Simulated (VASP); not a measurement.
# Zn12P in VASP: single point with PBE

Aim: the single point of Zn12P with PBE.

Program: VASP 6.6.1. These are calculated values, not measurements. Logs are shortened: lines on timing, memory, paths and dates and some standing lists are left out, and cuts for length are marked.

### 1 The cell of the first run

The cell holds a slab with vacuum, 13 atoms: a = 5.320 Å, b = 5.320 Å, c = 15.937 Å, α = 90.00°, β = 90.00°, γ = 60.00°.

### 2 Single point, PBE

File INCAR:

```
SYSTEM = Zn12P
PREC = Accurate ; ENCUT = 520
EDIFF = 1E-7 ; ISMEAR = -1
SIGMA = 0.05 ; LREAL = .FALSE.
LASPH = .TRUE. ; NELM = 60
ALGO = Normal ; ISIF = 2
LWAVE = .FALSE. ; LCHARG = .TRUE.
GGA = PE ; LELF = .TRUE.
LVHAR = .TRUE. ; NBANDS = 86
```

File KPOINTS:

```
regular mesh
0
G
  5 5 1
  0 0 0
```

File POSCAR:

```
Zn12P
1.0
    5.3200000000      0.0000000000      0.0000000000
    2.6600000000      4.6072550000      0.0000000000
    0.0000000000      0.0000000000     15.9369600000
Zn P
12 1
Direct
    0.0000000000      0.0000000000      0.0627472241
    0.5000000000      0.0000000000      0.0627472241
   -0.0000000543      0.5000001085      0.0627472241
    0.4999999457      0.5000001085      0.0627472241
   -0.1740418484      0.3264186593      0.2159687293
    0.3314590233      0.3305109007      0.2143107594
   -0.1706934047      0.8306544786      0.2155574212
    0.3261729788      0.8266062981      0.2166066803
   -0.0023543787      0.0025922160      0.3840078032
    0.4749431548      0.0226249687      0.3596985874
    0.0178511266      0.4786157918      0.3566854657
    0.5054443623      0.5102259371      0.3803715389
    0.7860741988      0.7794786701      0.4694992019
```

Potentials or basis: VASP PAW PBE potentials, release 64 (Zn, P).

Run with:

```sh
$ cat potpaw_PBE.64/Zn/POTCAR potpaw_PBE.64/P/POTCAR > POTCAR
$ mpirun -np 1 vasp_std > vasp.out
```

OUTCAR:

```text
SYSTEM = Zn12P
   PREC = Accurate
   ENCUT = 520
   EDIFF = 1E-7
   ISMEAR = -1
   LREAL = .FALSE.
   LASPH = .TRUE.
   NELM = 60
   ISIF = 2
   GGA = PE

 ion  position               nearest neighbor table
   1  0.000  0.000  0.063-   4 2.66   3 2.66   2 2.66   2 2.66   3 2.66   4 2.66   5 2.87   8 2.88
                             7 2.90
   2  0.500  0.000  0.063-   3 2.66   4 2.66   1 2.66   1 2.66   4 2.66   3 2.66   6 2.86   7 2.87
                             8 2.93
   3  1.000  0.500  0.063-   2 2.66   1 2.66   4 2.66   4 2.66   1 2.66   2 2.66   6 2.86   7 2.87
                             5 2.92
   4  0.500  0.500  0.063-   1 2.66   2 2.66   3 2.66   3 2.66   2 2.66   1 2.66   5 2.87   6 2.87
                             8 2.88
   5  0.826  0.326  0.216-   6 2.62   7 2.63   8 2.66   8 2.66   7 2.69   6 2.70  11 2.75   4 2.87
                             1 2.87   3 2.92  12 3.01
   6  0.331  0.331  0.214-   5 2.62   8 2.63   7 2.65   7 2.67  11 2.69   8 2.70   5 2.70  10 2.72
                             2 2.86   3 2.86   4 2.87
   7  0.829  0.831  0.216-   5 2.63   8 2.63   6 2.65   6 2.67   8 2.69   5 2.69  11 2.77  10 2.82
                             2 2.87   3 2.87   1 2.90
   8  0.326  0.827  0.217-   6 2.63   7 2.63   5 2.66   5 2.66   7 2.69   6 2.70  10 2.78   1 2.88
                             4 2.88   2 2.93  12 2.99
   9  0.998  0.003  0.384-  13 2.42  10 2.62  11 2.62  12 2.66  12 2.66  10 2.76  11 2.77
  10  0.475  0.023  0.360-  13 2.31  11 2.43   9 2.62  12 2.67  12 2.70   6 2.72   9 2.76   8 2.78
                             7 2.82  11 2.89
  11  0.018  0.479  0.357-  13 2.31  10 2.43   9 2.62  12 2.67   6 2.69  12 2.71   5 2.75   9 2.77
                             7 2.77  10 2.89
  12  0.505  0.510  0.380-   9 2.66   9 2.66  10 2.67  11 2.67  10 2.70  11 2.71  13 2.90   8 2.99
                             5 3.01
  13  0.786  0.779  0.469-  10 2.31  11 2.31   9 2.42  12 2.90

  LATTYP: Found a hexagonal cell.
 ALAT       =     5.3199998717
 C/A-ratio  =     2.9956692452

  Lattice vectors:

 A1 = (  -2.6600000000,  -4.6072550000,   0.0000000000)
 A2 = (   5.3200000000,   0.0000000000,   0.0000000000)
 A3 = (   0.0000000000,   0.0000000000,  15.9369600000)

Analysis of symmetry for initial positions (statically):
=====================================================================
 Subroutine PRICEL returns:
 Original cell was already a primitive cell.

 Routine SETGRP: Setting up the symmetry group for a
 hexagonal supercell.

 Subroutine GETGRP returns: Found  1 space group operations
 (whereof  1 operations were pure point group operations)
 out of a pool of 24 trial point group operations.

The static configuration has the point symmetry C_1 .

Analysis of symmetry for dynamics (positions and initial velocities):
=====================================================================
 Subroutine PRICEL returns:
 Original cell was already a primitive cell.

 Routine SETGRP: Setting up the symmetry group for a
 hexagonal supercell.

 Subroutine GETGRP returns: Found  1 space group operations
 (whereof  1 operations were pure point group operations)
 out of a pool of 24 trial point group operations.

The dynamic configuration has the point symmetry C_1 .

 Subroutine INISYM returns: Found  1 space group operations
 (whereof  1 operations are pure point group operations),
 and found     1 'primitive' translations

----------------------------------------------------------------------------------------

                                     Primitive cell

  volume of cell :     390.6244

  direct lattice vectors                    reciprocal lattice vectors
     5.320000000  0.000000000  0.000000000     0.187969925 -0.108524490  0.000000000
     2.660000000  4.607255000  0.000000000     0.000000000  0.217048980  0.000000000
     0.000000000  0.000000000 15.936960000     0.000000000  0.000000000  0.062747224

  length of vectors
     5.320000000  5.319999872 15.936960000     0.217048975  0.217048980  0.062747224

  position of ions in fractional coordinates (direct lattice)
[... 38 lines left out ...]
 Generating k-lattice:

  Cartesian coordinates                     Fractional coordinates (reciprocal lattice)
     0.037593985 -0.021704898  0.000000000     0.200000000  0.000000000  0.000000000
     0.000000000  0.043409796  0.000000000     0.000000000  0.200000000  0.000000000
     0.000000000  0.000000000  0.062747224     0.000000000  0.000000000  1.000000000

  Length of vectors
     0.043409795  0.043409796  0.062747224

  Shift w.r.t. Gamma in fractional coordinates (k-lattice)
     0.000000000  0.000000000  0.000000000

 Subroutine IBZKPT returns following result:
 ===========================================

 Found     13 irreducible k-points:

 Following reciprocal coordinates:
            Coordinates               Weight
  0.000000  0.000000  0.000000      1.000000
  0.200000  0.000000  0.000000      2.000000
  0.200000  0.200000  0.000000      2.000000
  0.000000  0.200000  0.000000      2.000000
  0.400000  0.000000  0.000000      2.000000
  0.400000  0.400000  0.000000      2.000000
  0.000000  0.400000  0.000000      2.000000
  0.400000  0.200000  0.000000      2.000000
  0.200000  0.400000  0.000000      2.000000
 -0.200000  0.200000  0.000000      2.000000
 -0.400000  0.200000  0.000000      2.000000
  0.400000 -0.400000  0.000000      2.000000
 -0.200000  0.400000  0.000000      2.000000
   k-points           NKPTS =     13   k-points in BZ     NKDIM =     13   number of bands    NBANDS=     86
   number of dos      NEDOS =    301   number of ions     NIONS =     13
   total plane-waves  NPLWV = 192000
   dimension x,y,z NGX =    40 NGY =   40 NGZ =  120
   dimension x,y,z NGXF=    80 NGYF=   80 NGZF=  240
   ions per type =              12   1
   NGX,Y,Z   is equivalent  to a cutoff of  12.50, 12.50, 12.52 a.u.
   NGXF,Y,Z  is equivalent  to a cutoff of  25.00, 25.00, 25.04 a.u.
 SYSTEM =  Zn12P
   PREC   = accura    normal or accurate (medium, high low for compatibility)
   ISTART =      0    job   : 0-new  1-cont  2-samecut
   ICHARG =      2    charge: 1-file 2-atom 10-const
   ISPIN  =      1    spin polarized calculation?
   LNONCOLLINEAR =      F non collinear calculations
   LSORBIT =      F    spin-orbit coupling
   LASPH  =      T    aspherical Exc in radial PAW
   ENCUT  =  520.0 eV  38.22 Ry    6.18 a.u.   9.89  9.89 29.63*2*pi/ulx,y,z
   NELM   =     60;   NELMIN=  2; NELMDL= -5     # of ELM steps
   EDIFF  = 0.1E-06   stopping-criterion for ELM
   LREAL  =      F    real-space projection
   EDIFFG = 0.1E-05   stopping-criterion for IOM
   NSW    =      0    number of steps for IOM
   IBRION =     -1    ionic relax: 0-MD 1-quasi-New 2-CG
   NFREE  =      0    steps in history (QN), initial steepest desc. (CG)
   ISIF   =      2    stress and relaxation
   ISYM   =      2    0-nonsym 1-usesym 2-fastsym
   POTIM  = 0.5000    time-step for ionic-motion
   TEBEG  =    0.0;   TEEND  =   0.0 temperature during run
   PSTRESS=    0.0 pullay stress
   NELECT =     149.0000    total number of electrons
   NUPDOWN=      -1.0000    fix difference up-down
   EMIN   =  10.00;   EMAX   =-10.00  energy-range for DOS
   EFERMI =   0.00;   METHOD = LEGACY
   ISMEAR =    -1;   SIGMA  =   0.05  broadening in eV -4-tet -1-fermi 0-gaus
   EFERMI_NEDOS =   21; number of points for ismear=-14 and -15
   IALGO  =     38    algorithm
   IMIX   =      4    mixing-type and parameters
     AMIX     =   0.40;   BMIX     =  1.00
     AMIX_MAG =   1.60;   BMIX_MAG =  1.00
  volume/ion in A,a.u.               =      30.05       202.77
  Fermi-wavevector in a.u.,A,eV,Ry     =   1.187273  2.243620 19.178995  1.409616
  Thomas-Fermi vector in A             =   2.323428
   LORBIT       =      0    0 simple, 1 ext, 2 COOP (PROOUT), +10 PAW based schemes
   GGA     = PE    functional components
   LHFCALC =     F    Hartree Fock is set to
   AEXX    =    0.0000 exact exchange contribution
   IVDW    =     0    specifies the selected vdW correction
   LEPSILON=     F    determine dielectric tensor
   LRPA    =     F    only Hartree local field effects (RPA)
 non-spin polarized calculation
  energy-cutoff  :      520.00
  volume of cell :      390.62
 maximum number of plane-waves:     10547
   NGX = 19   NGY = 19   NGZ = 59

 number of electron     148.9999991 magnetization

 Free energy of the ion-electron system (eV)
  ---------------------------------------------------
  ext. energy  EPLUGINS =         0.00000000
  ---------------------------------------------------
  free energy    TOTEN  =       -17.01806334 eV

  energy without entropy =      -16.98909439  energy(sigma->0) =      -17.00357886

 E-fermi :  -0.5278     XC(G=0):  -6.7957

 val. band max:       -0.5337515714   @ k =   0.2000   0.0000   0.0000
 cond. band min:      -0.4503046299   @ k =   0.4000   0.4000   0.0000
 fundamental gap:      0.0834469414
 Fermi energy:        -0.5278100882

 k-point     1 :       0.0000    0.0000    0.0000
  band No.  band energies     occupation
      1     -11.6498      2.00000
      2     -10.1379      2.00000
      3      -9.0142      2.00000
      4      -8.9100      2.00000
      5      -8.8503      2.00000
      6      -8.8152      2.00000
[... 1146 lines left out ...]
     85       4.0950      0.00000
     86       4.6968      0.00000

------------------------ aborting loop because EDIFF is reached ----------------------------------------

  FORCE on cell =-STRESS in cart. coord.  units (eV):
  Direction    XX          YY          ZZ          XY          YZ          ZX
  --------------------------------------------------------------------------------------
  -------------------------------------------------------------------------------------
  Total        0.0801855      2.0074928     -0.3762581     -1.6954172      0.4039740      0.7364828
  in kB        0.3288872      8.2338927     -1.5432526     -6.9538899      1.6569317      3.0207433
  external PRESSURE =       2.3398424 kB  Pullay stress =       0.0000000 kB

 VOLUME and BASIS-vectors are now :
 -----------------------------------------------------------------------------
  energy-cutoff  :      520.00
  volume of cell :      390.62
      direct lattice vectors                 reciprocal lattice vectors
     5.320000000  0.000000000  0.000000000     0.187969925 -0.108524490  0.000000000
     2.660000000  4.607255000  0.000000000     0.000000000  0.217048980  0.000000000
     0.000000000  0.000000000 15.936960000     0.000000000  0.000000000  0.062747224

 POSITION                                       TOTAL-FORCE (eV/Angst)
 -----------------------------------------------------------------------------------
      0.00000      0.00000      1.00000         0.113529      0.061060      0.009753
      2.66000      0.00000      1.00000        -0.131064      0.109083      0.017186
      6.65000      2.30363      1.00000         0.032052     -0.165438      0.022010
      3.99000      2.30363      1.00000        -0.077987     -0.040351      0.021483
      5.26237      1.50389      3.44189        -0.013566     -0.006206      0.009437
      2.64252      1.52275      3.41546        -0.003545      0.001252     -0.021793
      6.62145      3.82704      3.43533        -0.007999     -0.005000     -0.001080
      3.93401      3.80839      3.45205        -0.013275     -0.006908      0.008120
      5.31437      0.01194      6.11992        -0.020928     -0.014712      0.113669
      2.58688      0.10424      5.73250        -0.040416     -0.033708     -0.026188
      1.36809      2.20510      5.68448        -0.053226     -0.020663     -0.012139
      4.04617      2.35074      6.06197         0.017828      0.007293     -0.123080
      6.25533      3.59126      7.48239         0.198596      0.114297     -0.017377
 -----------------------------------------------------------------------------------
    total drift:                                0.001461      0.001195     -0.001127

  FREE ENERGIE OF THE ION-ELECTRON SYSTEM (eV)
  ---------------------------------------------------
  free  energy   TOTEN  =       -17.0180633401 eV

  energy  without entropy=      -16.9890943876  energy(sigma->0) =      -17.00357886
```

Run time: 19 min. Hardware: 1 thread of Intel Xeon (Emerald Rapids), shared host; peak memory 0.64 GiB.

What came out:

```yaml
Free_energy: -17.0181 eV
Largest_force: 0.230 eV/Å
Band_gap_on_the_k_mesh: zero (an odd number of electrons rules out a gap without spin polarisation)
```

Forces on the atoms (eV/Å):
```
Zn   0.114  0.061  0.010
Zn  -0.131  0.109  0.017
Zn   0.032 -0.165  0.022
Zn  -0.078 -0.040  0.021
Zn  -0.014 -0.006  0.009
Zn  -0.004  0.001 -0.022
Zn  -0.008 -0.005 -0.001
Zn  -0.013 -0.007  0.008
Zn  -0.021 -0.015  0.114
Zn  -0.040 -0.034 -0.026
Zn  -0.053 -0.021 -0.012
Zn   0.018  0.007 -0.123
P    0.199  0.114 -0.017
```

Caveat: there is no dipole correction, which matters where the two faces differ.

The gap in the log of VASP goes by the Fermi energy; the results here count the filled bands.